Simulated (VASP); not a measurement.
Runs of VASP 6.6.1 on Cr. The structure is that of space group I4/mmm (No. 139), or close to it. The cells are those of the table. 

```tsv
cell	further INCAR settings	gap on the mesh (eV)	pressure (GPa)
a = 2.559 Å, angles 101.5, 101.5, 126.9°, 1 atom	ALGO = Fast; EDIFF = 1e-06; NBANDS = 12	none	-5.4
a = 2.530 Å, angles 103.5, 103.5, 122.2°, 1 atom	ALGO = Fast; EDIFF = 1e-06; NBANDS = 12	none	-10.7
a = 2.512 Å, angles 105.4, 105.4, 118.0°, 1 atom	ALGO = Fast; EDIFF = 1e-07; NBANDS = 12	none	-14.2
a = 2.538 Å, angles 117.3, 117.3, 94.8°, 1 atom	ALGO = Fast; EDIFF = 1e-06; NBANDS = 12	none	(a)
a = 2.591 Å, angles 100.0, 100.0, 130.6°, 1 atom	ALGO = Fast; EDIFF = 1e-07; NBANDS = 12	none	0.9
a = 2.503 Å, angles 112.1, 112.1, 104.2°, 1 atom	ALGO = Fast; EDIFF = 1e-06; NBANDS = 12	none	(c)
a = 2.501 Å, angles 107.3, 107.3, 113.9°, 1 atom	ALGO = Fast; EDIFF = 1e-06; NBANDS = 12	none	(b)
a = 2.517 Å, angles 114.7, 114.7, 99.4°, 1 atom	ALGO = Fast; EDIFF = 1e-06; NBANDS = 12	none	-13.9
```

Alike in all rows: task single point; level PBEsol; potentials or basis VASP PAW PBE potentials, release 64 (Cr_pv); no spin polarisation; k mesh 26 × 26 × 26; cutoff (eV) 520; smearing gaussian 0.15 eV.

Fill in the values left out.

(a) -11.9; (b) -17.0; (c) -16.7.

Caveats: the PAW data sets were made with another functional, which shifts forces and pressure a little; the run has no spin polarisation.

A gap of «none» marks levels without a gap at the run's occupations.

Cost: 8 timed runs behind this (PBEsol single point) took 96 s to 2.3 min of wall time each (median 1.9 min), on one MPI rank of Intel Xeon Platinum 8488C (Sapphire Rapids). Launch command: `mpirun -np 1 vasp_std > vasp.out`. The hosts were shared with other jobs.
